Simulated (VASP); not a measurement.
# SiNi3 (R-3m) in VASP: notebook, part 2 of 2

VASP 6.6.1. The steps go on from the part before.

## (3) Single point, PBEsol, collinear spin, ferromagnetic start

This run uses another cell than the first one, of 9.60 Å³/atom.

The input, INCAR:

```
SYSTEM = SiNi3
  ALGO = Normal
  EDIFF = 1E-6
  ENCUT = 520
  GGA = PS
  ISIF = 2
  ISMEAR = -1
  ISPIN = 2
  LASPH = .TRUE.
  LCHARG = .FALSE.
  LMAXMIX = 4
  LORBIT = 11
  LREAL = .FALSE.
  LWAVE = .FALSE.
  MAGMOM = 1 1 1 0
  NBANDS = 29
  NELM = 150
  PREC = Accurate
  SIGMA = 0.05
```

The input, KPOINTS:

```
k-points
0
G
  12 12 12
  0 0 0
```

The input, POSCAR:

```
SiNi3
1.0
    1.2263027634      0.7080062305      7.3741167359
   -1.2263027634      0.7080062305      7.3741167359
    0.0000000000     -1.4160124611      7.3741167359
Ni Si
3 1
Direct
    0.2537094436      0.2537094436      0.2537094436
    0.5000000000      0.5000000000      0.5000000000
    0.7462905564      0.7462905564      0.7462905564
    0.0000000000      0.0000000000      0.0000000000
```

Potentials or basis: VASP PAW PBE potentials, release 64 (Ni, Si).

Launch:

```sh
> cat potpaw_PBE.64/Ni/POTCAR potpaw_PBE.64/Si/POTCAR > POTCAR
> mpirun -np 1 vasp_std > vasp.out
```

OUTCAR:

```text
SYSTEM = SiNi3
   EDIFF = 1E-6
   ENCUT = 520
   GGA = PS
   ISIF = 2
   ISMEAR = -1
   ISPIN = 2
   LASPH = .TRUE.
   LORBIT = 11
   LREAL = .FALSE.
   NELM = 150
   PREC = Accurate

 ion  position               nearest neighbor table
   1  0.254  0.254  0.254-   4 2.26   4 2.26   4 2.26   2 2.39   2 2.39   2 2.39
   2  0.500  0.500  0.500-   1 2.39   3 2.39   1 2.39   1 2.39   3 2.39   3 2.39
   3  0.746  0.746  0.746-   4 2.26   4 2.26   4 2.26   2 2.39   2 2.39   2 2.39
   4  0.000  0.000  0.000-   3 2.26   1 2.26   3 2.26   3 2.26   1 2.26   1 2.26

  LATTYP: Found a trigonal (rhomboedric) cell.
 ALAT       =     7.5088407178
 COS(alpha) =     0.9466567311

  Lattice vectors:

 A1 = (   1.2263027634,   0.7080062305,   7.3741167359)
 A2 = (  -1.2263027634,   0.7080062305,   7.3741167359)
 A3 = (   0.0000000000,  -1.4160124611,   7.3741167359)

Analysis of symmetry for initial positions (statically):
=====================================================================
 Subroutine PRICEL returns:
 Original cell was already a primitive cell.

 Routine SETGRP: Setting up the symmetry group for a
 trigonal (rhombohedral) supercell.

 Subroutine GETGRP returns: Found 12 space group operations
 (whereof 12 operations were pure point group operations)
 out of a pool of 12 trial point group operations.

The static configuration has the point symmetry D_3d.

Analysis of symmetry for dynamics (positions and initial velocities):
=====================================================================
 Subroutine PRICEL returns:
 Original cell was already a primitive cell.

 Routine SETGRP: Setting up the symmetry group for a
 trigonal (rhombohedral) supercell.

 Subroutine GETGRP returns: Found 12 space group operations
 (whereof 12 operations were pure point group operations)
 out of a pool of 12 trial point group operations.

The dynamic configuration has the point symmetry D_3d.

Analysis of structural, dynamic, and magnetic symmetry:
=====================================================================
 Subroutine PRICEL returns:
[... 163 lines left out ...]
 cond. band min:      12.3449185234   @ k =   0.5000  -0.0000   0.0000
 fundamental gap:      0.0028942413
 Fermi energy:        12.3432693541

 spin component 1

 k-point     1 :       0.0000    0.0000    0.0000
  band No.  band energies     occupation
      1      -2.7421      1.00000
      2       3.2456      1.00000
      3       4.0337      1.00000
      4       7.1344      1.00000
      5       8.8296      1.00000
      6       9.9358      1.00000
[... 757 lines left out ...]
     28      26.0282      0.00000
     29      27.1906      0.00000

 [... further k-points ...]

 spin component 2

 k-point     1 :       0.0000    0.0000    0.0000
  band No.  band energies     occupation
      1      -2.7422      1.00000
      2       3.2455      1.00000
      3       4.0337      1.00000
      4       7.1350      1.00000
      5       8.8299      1.00000
      6       9.9362      1.00000
[... 757 lines left out ...]
     28      26.0284      0.00000
     29      27.1906      0.00000

 [... further k-points ...]

------------------------ aborting loop because EDIFF is reached ----------------------------------------

  FORCE on cell =-STRESS in cart. coord.  units (eV):
  Direction    XX          YY          ZZ          XY          YZ          ZX
  --------------------------------------------------------------------------------------
  -------------------------------------------------------------------------------------
  Total        7.2455379      7.2455379      7.2980088      0.0000000     -0.0000000      0.0000000
  in kB      302.1935340    302.1935339    304.3819666      0.0000000     -0.0000000      0.0000000
  external PRESSURE =     302.9230115 kB  Pullay stress =       0.0000000 kB

 VOLUME and BASIS-vectors are now :
 -----------------------------------------------------------------------------
  energy-cutoff  :      520.00
  volume of cell :       38.41
      direct lattice vectors                 reciprocal lattice vectors
     1.226302763  0.708006231  7.374116736     0.407729653  0.235402825  0.045203154
    -1.226302763  0.708006231  7.374116736    -0.407729653  0.235402825  0.045203154
     0.000000000 -1.416012461  7.374116736     0.000000000 -0.470805650  0.045203154

 POSITION                                       TOTAL-FORCE (eV/Angst)
 -----------------------------------------------------------------------------------
      0.00000     -0.00000      5.61265         0.000000      0.000000     -0.077265
      0.00000     -0.00000     11.06118         0.000000      0.000000     -0.000000
      0.00000     -0.00000     16.50970         0.000000     -0.000000      0.077265
      0.00000      0.00000      0.00000         0.000000      0.000000     -0.000000
 -----------------------------------------------------------------------------------
    total drift:                                0.000000      0.000000      0.000000

  FREE ENERGIE OF THE ION-ELECTRON SYSTEM (eV)
  ---------------------------------------------------
  free  energy   TOTEN  =       -24.6003698106 eV

  energy  without entropy=      -24.5705560104  energy(sigma->0) =      -24.58546291

 total charge

# of ion       s       p       d       tot
------------------------------------------
    1        0.551   0.707   8.507   9.765
    2        0.543   0.575   8.380   9.497
    3        0.551   0.707   8.507   9.765
    4        0.742   0.995   0.000   1.737
--------------------------------------------------
tot          2.386   2.983  25.395  30.764

 magnetization (x)

# of ion       s       p       d       tot
------------------------------------------
    1       -0.000  -0.000   0.000   0.000
    2       -0.000  -0.000   0.002   0.002
    3       -0.000  -0.000   0.000   0.000
    4       -0.000  -0.000   0.000  -0.000
--------------------------------------------------
tot         -0.000  -0.000   0.002   0.002
```

OSZICAR:

```text
N       E                     dE             d eps       ncg     rms          rms(c)
DAV:   1     0.209088718563E+03    0.20909E+03   -0.14505E+04 22676   0.159E+03
DAV:   2    -0.141157604371E+02   -0.22320E+03   -0.20630E+03 22017   0.309E+02
DAV:   3    -0.291622077342E+02   -0.15046E+02   -0.14210E+02 24394   0.954E+01
[... 11 lines left out ...]
DAV:  15    -0.246002321208E+02   -0.10515E-03   -0.91751E-05 29699   0.200E-01    0.726E-02
DAV:  16    -0.246003114954E+02   -0.79375E-04   -0.74202E-05 30386   0.183E-01    0.575E-02
DAV:  17    -0.246003665505E+02   -0.55055E-04   -0.16787E-04 29009   0.313E-01    0.161E-02
DAV:  18    -0.246003688475E+02   -0.22970E-05   -0.30702E-05 24801   0.553E-02    0.114E-02
DAV:  19    -0.246003698106E+02   -0.96314E-06   -0.25873E-06 18743   0.369E-02
   1 F= -.24600370E+02 E0= -.24585463E+02  d E =-.298138E-01  mag=     0.0008
```

Wall time 1.5 h (1 thread of Intel Xeon 8259CL, shared host); peak memory 0.75 GiB.

Results:

```
Free energy                                           : -24.6004 eV
Pressure                                              : 30.3 GPa
Largest force                                         : 0.077 eV/Å
Band gap on the k mesh                                : zero (filled and empty bands overlap)
Net moment                                            : 0.00 μB per cell
Valence electrons inside the program's atomic spheres : Ni 9.77, 9.50 (each value once); Si 1.74
```

Forces in eV/Å, atoms in the order of the input:
```
Ni   0.000  0.000 -0.077
Ni   0.000  0.000  0.000
Ni   0.000  0.000  0.077
Si   0.000  0.000  0.000
```

Levels at points of the mesh, in eV from the Fermi level:
Spin up:
```
           k point  band 13  band 14  band 15  band 16  band 17  band 18  band 19  band 20  band 21  band 22
(0.00, 0.00, 0.00)    -1.60    -1.42    -1.42    -1.26    -1.26    -0.48    -0.48     4.26    12.96    13.80
(0.50, 0.00, 0.00)    -0.69    -0.32    -0.32    -0.03     0.00     0.61     1.26     2.80     6.22     6.23
(0.50, 0.50, 0.00)    -0.61    -0.32    -0.32    -0.17    -0.03     0.25     2.19     2.40     5.88     7.39
(0.50, 0.50, 0.50)    -2.19    -1.48    -1.48    -1.21    -1.21    -0.47    -0.47     6.28     9.59    13.80
```
Spin down:
```
           k point  band 15  band 16  band 17  band 18  band 19  band 20
(0.00, 0.00, 0.00)    -1.42    -1.25    -1.25    -0.47    -0.47     4.26
(0.50, 0.00, 0.00)    -0.32    -0.03     0.00     0.61     1.26     2.80
(0.50, 0.50, 0.00)    -0.32    -0.17    -0.03     0.26     2.19     2.40
(0.50, 0.50, 0.50)    -1.48    -1.21    -1.21    -0.47    -0.47     6.28
```

Caveat: the cell stands under pressure; the moments typed at the start vanished in this run; the PAW data sets were made with another functional, which shifts forces and pressure a little.

## (4) Single point, PBEsol, collinear spin, ferromagnetic start

This run uses another cell than the first one, of 10.42 Å³/atom.

The input, INCAR:

```
SYSTEM = SiNi3
PREC = Accurate
ENCUT = 540
EDIFF = 1E-6
ISMEAR = -1
SIGMA = 0.05
LREAL = .False.
LASPH = .True.
NELM = 200
ALGO = Normal
ISIF = 2
LWAVE = .False.
LCHARG = .False.
ISPIN = 2
MAGMOM = 1 1 1 0
LORBIT = 11
LMAXMIX = 4
GGA = PS
NBANDS = 29
GGA_COMPAT = .False.
KPAR = 8
```

The input, KPOINTS:

```
regular mesh
0
Gamma
  12 12 12
  0 0 0
```

The input, POSCAR:

```
SiNi3
1.0
    1.2664129658      0.7311638667      7.5055783138
   -1.2664129658      0.7311638667      7.5055783138
    0.0000000000     -1.4623277334      7.5055783138
Ni Si
3 1
Direct
    0.2547330000      0.2547330000      0.2547330000
    0.5000000000      0.5000000000      0.5000000000
    0.7452670000      0.7452670000      0.7452670000
    0.0000000000      0.0000000000      0.0000000000
```

Launch:

```sh
> cat potpaw_PBE.64/Ni/POTCAR potpaw_PBE.64/Si/POTCAR > POTCAR
> mpirun -np 8 vasp_std > vasp.out
```

Run time: 12 min. Hardware: 8 MPI ranks of Intel Xeon Platinum 8488C (Sapphire Rapids), shared host; peak memory 0.89 GiB.

Results (log left out):

```
Free energy                                           : -24.9570 eV
Pressure                                              : 7.2 GPa
Largest force                                         : 0.205 eV/Å
Band gap on the k mesh                                : zero (filled and empty bands overlap)
Net moment                                            : 0.00 μB per cell
Valence electrons inside the program's atomic spheres : Ni 9.59, 9.32 (each value once); Si 1.68
```

Forces in eV/Å, atoms in the order of the input:
```
Ni   0.000  0.000 -0.205
Ni   0.000  0.000  0.000
Ni   0.000  0.000  0.205
Si   0.000  0.000  0.000
```

Stress tensor (GPa, compression positive):
```
6.64 0.00 0.00
0.00 6.64 0.00
0.00 0.00 8.26
```

Levels at points of the mesh, in eV from the Fermi level:
Spin up:
```csv
k point,band 14,band 15,band 16,band 17,band 18,band 19,band 20,band 21
"(0.00, 0.00, 0.00)",-1.33,-1.30,-1.14,-1.14,-0.43,-0.43,4.29,12.58
"(0.50, 0.00, 0.00)",-0.34,-0.34,-0.03,0.00,0.76,1.13,2.55,5.64
"(0.50, 0.50, 0.00)",-0.34,-0.34,-0.10,-0.03,0.22,2.04,2.27,5.77
"(0.50, 0.50, 0.50)",-1.39,-1.39,-1.10,-1.10,-0.42,-0.42,6.52,9.05
```
Spin down:
```csv
k point,band 15,band 16,band 17,band 18,band 19,band 20
"(0.00, 0.00, 0.00)",-1.30,-1.14,-1.14,-0.42,-0.42,4.29
"(0.50, 0.00, 0.00)",-0.33,-0.03,0.00,0.76,1.13,2.55
"(0.50, 0.50, 0.00)",-0.33,-0.10,-0.03,0.22,2.04,2.27
"(0.50, 0.50, 0.50)",-1.39,-1.10,-1.10,-0.42,-0.42,6.53
```

Caveat: the cell stands under pressure; the moments typed at the start vanished in this run; the PAW data sets were made with another functional, which shifts forces and pressure a little.

## (5) Summary

| fixed moment (μB) | cell | k mesh | cutoff (eV) | second try | gap on the mesh (eV) | pressure (GPa) | moment (μB) | largest force (eV/Å) |
| --- | --- | --- | --- | --- | --- | --- | --- | --- |
| 2.2 | a = 7.806 Å, angles 19.1°, 4 atoms, atomic positions A | 10 × 10 × 10 | 540 | timeout | - | -2.6 | 2.20 | 0.32 |
| - | a = 7.509 Å, angles 18.8°, 4 atoms, atomic positions B | 12 × 12 × 12 | 520 | - | none | 30.3 | 0.00 | 0.08 |
| - | a = 7.647 Å, angles 19.1°, 4 atoms, atomic positions A | 12 × 12 × 12 | 540 | timeout | none | 7.2 | 0.00 | 0.20 |

Alike in all rows: task single point; level PBEsol; potentials or basis VASP PAW PBE potentials, release 64 (Ni, Si); spin collinear, ferromagnetic start; smearing fermi-dirac 0.05 eV.

Caveats: the PAW data sets were made with another functional, which shifts forces and pressure a little; the cell stands under pressure (at least some runs); the moments typed at the start vanished in this run (at least some runs); the total moment is fixed, so each spin has its own Fermi level and the state may be an excited one (at least some runs).

Absolute energies hang on the potentials; compare differences alone.
